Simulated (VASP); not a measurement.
# CsH (P6_3/mmc) in VASP: further runs, part 2 of 2

VASP 6.6.1.

## (3) Relaxation of cell and atoms, PBEsol

This run uses another cell than the first one, of 33.36 Å³/atom.

INCAR reads:

```
SYSTEM = CsH
ALGO = Normal
EDIFF = 1E-7
EDIFFG = -0.005
ENCUT = 600
GGA = PS
IBRION = 2
ISIF = 3
ISMEAR = -1
LASPH = .TRUE.
LCHARG = .FALSE.
LREAL = .FALSE.
LWAVE = .FALSE.
NELM = 80
NSW = 80
PREC = Accurate
SIGMA = 0.02
```

KPOINTS reads:

```
k-points
0
G
  6 6 4
  0 0 0
```

POSCAR reads:

```
CsH
1.0
    4.4181263056      0.0000000000      0.0000000000
   -2.2090631528      3.8262096178      0.0000000000
    0.0000000000      0.0000000000      7.8938728781
Cs H
2 2
Direct
    0.0000000000      0.0000000000      0.0000000000
    0.0000000000      0.0000000000      0.5000000000
    0.3333333333      0.6666666667      0.2500000000
    0.6666666667      0.3333333333      0.7500000000
```

Potentials or basis: VASP PAW PBE potentials, release 64 (Cs_sv, H).

Started as:

```
$ cat potpaw_PBE.64/Cs_sv/POTCAR potpaw_PBE.64/H/POTCAR > POTCAR
$ mpirun -np 1 vasp_std > vasp.out
```

OUTCAR:

```text
SYSTEM = CsH
   EDIFF = 1E-7
   EDIFFG = -0.005
   ENCUT = 600
   GGA = PS
   IBRION = 2
   ISIF = 3
   ISMEAR = -1
   LASPH = .TRUE.
   LREAL = .FALSE.
   NELM = 80
   NSW = 80
   PREC = Accurate

 ion  position               nearest neighbor table
   1  0.000  0.000  0.000-
   2  0.000  0.000  0.500-
   3  0.333  0.667  0.250-
   4  0.667  0.333  0.750-

  LATTYP: Found a hexagonal cell.
 ALAT       =     4.4181263056
 C/A-ratio  =     1.7867014956

  Lattice vectors:

 A1 = (   4.4181263056,   0.0000000000,   0.0000000000)
 A2 = (  -2.2090631528,   3.8262096178,   0.0000000000)
 A3 = (   0.0000000000,   0.0000000000,   7.8938728781)

Analysis of symmetry for initial positions (statically):
=====================================================================
 Subroutine PRICEL returns:
 Original cell was already a primitive cell.

 Routine SETGRP: Setting up the symmetry group for a
 hexagonal supercell.

 Subroutine GETGRP returns: Found 24 space group operations
 (whereof 12 operations were pure point group operations)
 out of a pool of 24 trial point group operations.

The static configuration has the point symmetry D_3d.
 The point group associated with its full space group is D_6h.

Analysis of symmetry for dynamics (positions and initial velocities):
=====================================================================
 Subroutine PRICEL returns:
 Original cell was already a primitive cell.

 Routine SETGRP: Setting up the symmetry group for a
 hexagonal supercell.

 Subroutine GETGRP returns: Found 24 space group operations
 (whereof 12 operations were pure point group operations)
 out of a pool of 24 trial point group operations.

The dynamic configuration has the point symmetry D_3d.
 The point group associated with its full space group is D_6h.

 Subroutine INISYM returns: Found 24 space group operations
 (whereof 12 operations are pure point group operations),
 and found     1 'primitive' translations

----------------------------------------------------------------------------------------

                                     Primitive cell

  volume of cell :     133.4434

  direct lattice vectors                    reciprocal lattice vectors
     4.418126306  0.000000000  0.000000000     0.226340292  0.130677629  0.000000000
    -2.209063153  3.826209618  0.000000000     0.000000000  0.261355258  0.000000000
     0.000000000  0.000000000  7.893872878     0.000000000  0.000000000  0.126680530

  length of vectors
     4.418126306  4.418126306  7.893872878     0.261355258  0.261355258  0.126680530

  position of ions in fractional coordinates (direct lattice)
     0.000000000  0.000000000  0.000000000
     0.000000000  0.000000000  0.500000000
     0.333333333  0.666666667  0.250000000
     0.666666667  0.333333333  0.750000000

  ion indices of the primitive-cell ions
   primitive index   ion index
                 1           1
                 2           2
                 3           3
                 4           4

----------------------------------------------------------------------------------------

 KPOINTS: k-points

Automatic generation of k-mesh.
 Grid dimensions read from file:
 generate k-points for:    6    6    4

 Generating k-lattice:

  Cartesian coordinates                     Fractional coordinates (reciprocal lattice)
     0.037723382  0.021779605  0.000000000     0.166666667  0.000000000  0.000000000
     0.000000000  0.043559210  0.000000000     0.000000000  0.166666667  0.000000000
     0.000000000  0.000000000  0.031670133     0.000000000  0.000000000  0.250000000

  Length of vectors
     0.043559210  0.043559210  0.031670133

  Shift w.r.t. Gamma in fractional coordinates (k-lattice)
     0.000000000  0.000000000  0.000000000

 Subroutine IBZKPT returns following result:
 ===========================================

 Found     21 irreducible k-points:

 Following reciprocal coordinates:
            Coordinates               Weight
  0.000000  0.000000  0.000000      1.000000
  0.166667 -0.000000  0.000000      6.000000
  0.333333  0.000000  0.000000      6.000000
  0.500000  0.000000  0.000000      3.000000
  0.166667  0.166667  0.000000      6.000000
  0.333333  0.166667  0.000000     12.000000
[... 13 lines left out ...]
  0.333333  0.166667  0.500000     12.000000
  0.333333  0.333333  0.500000      2.000000
   k-points           NKPTS =     21   k-points in BZ     NKDIM =     21   number of bands    NBANDS=     14
   number of dos      NEDOS =    301   number of ions     NIONS =      4
   total plane-waves  NPLWV =  82944
   dimension x,y,z NGX =    36 NGY =   36 NGZ =   64
   dimension x,y,z NGXF=    72 NGYF=   72 NGZF=  128
   ions per type =               2   2
   NGX,Y,Z   is equivalent  to a cutoff of  13.55, 13.55, 13.48 a.u.
   NGXF,Y,Z  is equivalent  to a cutoff of  27.09, 27.09, 26.96 a.u.
 SYSTEM =  CsH
   PREC   = accura    normal or accurate (medium, high low for compatibility)
   ISTART =      0    job   : 0-new  1-cont  2-samecut
   ICHARG =      2    charge: 1-file 2-atom 10-const
   ISPIN  =      1    spin polarized calculation?
   LNONCOLLINEAR =      F non collinear calculations
   LSORBIT =      F    spin-orbit coupling
   LASPH  =      T    aspherical Exc in radial PAW
   ENCUT  =  600.0 eV  44.10 Ry    6.64 a.u.   8.82  8.82 15.77*2*pi/ulx,y,z
   NELM   =     80;   NELMIN=  2; NELMDL= -5     # of ELM steps
   EDIFF  = 0.1E-06   stopping-criterion for ELM
   LREAL  =      F    real-space projection
   EDIFFG = -.5E-02   stopping-criterion for IOM
   NSW    =     80    number of steps for IOM
   IBRION =      2    ionic relax: 0-MD 1-quasi-New 2-CG
   NFREE  =      1    steps in history (QN), initial steepest desc. (CG)
   ISIF   =      3    stress and relaxation
   ISYM   =      2    0-nonsym 1-usesym 2-fastsym
   POTIM  = 0.5000    time-step for ionic-motion
   TEBEG  =    0.0;   TEEND  =   0.0 temperature during run
   PSTRESS=    0.0 pullay stress
   NELECT =      20.0000    total number of electrons
   NUPDOWN=      -1.0000    fix difference up-down
   EMIN   =  10.00;   EMAX   =-10.00  energy-range for DOS
   EFERMI =   0.00;   METHOD = LEGACY
   ISMEAR =    -1;   SIGMA  =   0.02  broadening in eV -4-tet -1-fermi 0-gaus
   EFERMI_NEDOS =   21; number of points for ismear=-14 and -15
   IALGO  =     38    algorithm
   IMIX   =      4    mixing-type and parameters
     AMIX     =   0.40;   BMIX     =  1.00
     AMIX_MAG =   1.60;   BMIX_MAG =  1.00
  volume/ion in A,a.u.               =      33.36       225.13
  Fermi-wavevector in a.u.,A,eV,Ry     =   0.869599  1.643304 10.288765  0.756203
  Thomas-Fermi vector in A             =   1.988445
   LORBIT       =      0    0 simple, 1 ext, 2 COOP (PROOUT), +10 PAW based schemes
   GGA     = PS    functional components
   LHFCALC =     F    Hartree Fock is set to
   AEXX    =    0.0000 exact exchange contribution
   IVDW    =     0    specifies the selected vdW correction
   LEPSILON=     F    determine dielectric tensor
   LRPA    =     F    only Hartree local field effects (RPA)
 conjugate gradient relaxation of ions
 non-spin polarized calculation
  energy-cutoff  :      600.00
  volume of cell :      133.44
 maximum number of plane-waves:      4488
 NGX is ok and might be reduce to    36
   NGX = 17   NGY = 17   NGZ = 31

--------------------------------------- Ionic step        1  -------------------------------------------

 number of electron      19.9999994 magnetization

 Free energy of the ion-electron system (eV)
  ---------------------------------------------------
  ext. energy  EPLUGINS =         0.00000000
  ---------------------------------------------------
  free energy    TOTEN  =        -9.04460649 eV

  energy without entropy =       -9.04460649  energy(sigma->0) =       -9.04460649

------------------------ aborting loop because EDIFF is reached ----------------------------------------

  FORCE on cell =-STRESS in cart. coord.  units (eV):
  Direction    XX          YY          ZZ          XY          YZ          ZX
  --------------------------------------------------------------------------------------
  -------------------------------------------------------------------------------------
  Total       -0.5660020     -0.5660020     -0.6933442      0.0000000      0.0000000      0.0000000
  in kB       -6.7956577     -6.7956577     -8.3245825      0.0000000      0.0000000      0.0000000
  external PRESSURE =      -7.3052993 kB  Pullay stress =       0.0000000 kB
[... 213 lines left out ...]
  energy  without entropy=       -9.0698650647  energy(sigma->0) =       -9.06986506

--------------------------------------- Ionic step        7  -------------------------------------------

 number of electron      20.0000003 magnetization

 Free energy of the ion-electron system (eV)
  ---------------------------------------------------
  ext. energy  EPLUGINS =         0.00000000
  ---------------------------------------------------
  free energy    TOTEN  =        -9.07013838 eV

  energy without entropy =       -9.07013838  energy(sigma->0) =       -9.07013838

 E-fermi :   0.7713     XC(G=0):  -7.5980

 val. band max:        0.3009569748   @ k =   0.5000   0.0000   0.0000
 cond. band min:       2.2937741775   @ k =   0.5000   0.0000   0.0000
 fundamental gap:      1.9928172027
 Fermi energy:         0.7713231675

 k-point     1 :       0.0000    0.0000    0.0000
  band No.  band energies     occupation
      1     -21.3247      2.00000
      2     -21.1804      2.00000
      3      -8.8896      2.00000
      4      -7.7102      2.00000
      5      -7.7102      2.00000
      6      -7.5593      2.00000
      7      -7.5593      2.00000
      8      -7.4338      2.00000
      9      -1.5847      2.00000
     10       0.1588      2.00000
     11       2.7146      0.00000
     12       3.7104      0.00000
     13       5.1401      0.00000
     14       5.1401      0.00000
[... 369 lines left out ...]
  FREE ENERGIE OF THE ION-ELECTRON SYSTEM (eV)
  ---------------------------------------------------
  free  energy   TOTEN  =        -9.0701383801 eV

  energy  without entropy=       -9.0701383801  energy(sigma->0) =       -9.07013838

 reached required accuracy - stopping structural energy minimisation
```

CONTCAR:

```text
CsH
   1.00000000000000
     4.2951449561341244    0.0000000000000000    0.0000000000000000
    -2.1475724780670622    3.7197046449690254   -0.0000000000000000
    -0.0000000000000000    0.0000000000000000    7.7020938467062292
  Cs              H
     2     2
Direct
     0.0000000000000000    0.0000000000000000    0.0000000000000000
     0.0000000000000000    0.0000000000000000    0.5000000000000000
     0.3333333332999970    0.6666666667000030    0.2500000000000000
     0.6666666667000030    0.3333333332999970    0.7500000000000000

  0.00000000E+00  0.00000000E+00  0.00000000E+00
  0.00000000E+00  0.00000000E+00  0.00000000E+00
  0.00000000E+00  0.00000000E+00  0.00000000E+00
  0.00000000E+00  0.00000000E+00  0.00000000E+00
```

Run time: 2 min. Hardware: 1 thread of AMD EPYC 9R45 (Zen 5), shared host; peak memory 0.27 GiB.

What came out:

| Property | Result |
| --- | --- |
| Free energy | -9.0701 eV |
| Relaxed volume | 30.76 Å³/atom |
| Relaxed cell | a = 4.295 Å, b = 4.295 Å, c = 7.702 Å, α = 90.00°, β = 90.00°, γ = 120.00° |
| Space group after relaxing (to 0.1 Å) | P6_3/mmc (No. 194) |
| Energy gained by relaxing | 6.4 meV/atom |
| Ionic steps | 7 |
| Pressure after relaxing | 0.0 GPa |
| Band gap on the k mesh | 1.99 eV |

Step by step:
| step | energy change (eV) | largest force (eV/Å) | pressure (GPa) | volume (Å³) |
| --- | --- | --- | --- | --- |
| 1 | 0.0000 | 0.0000 | -0.73 | 133.44 |
| 2 | -0.0118 | 0.0000 | -0.55 | 130.53 |
| 3 | -0.0245 | 0.0000 | -0.11 | 124.50 |
| 4 | -0.0249 | 0.0000 | -0.01 | 123.25 |
| 5 | -0.0249 | 0.0000 | -0.02 | 123.45 |
| 6 | -0.0253 | 0.0000 | -0.02 | 123.31 |
| 7 | -0.0255 | 0.0000 | -0.01 | 123.05 |

Final structure:
```
CELL_PARAMETERS angstrom
4.29514 0.00000 0.00000
-2.14757 3.71970 0.00000
0.00000 0.00000 7.70209
ATOMIC_POSITIONS crystal
Cs 0.00000 0.00000 0.00000
Cs 0.00000 0.00000 0.50000
H 0.33333 0.66667 0.25000
H 0.66667 0.33333 0.75000
```

Caveat: the PAW data sets were made with another functional, which shifts forces and pressure a little; spin-orbit coupling is left out, which moves the levels of the heavy elements.
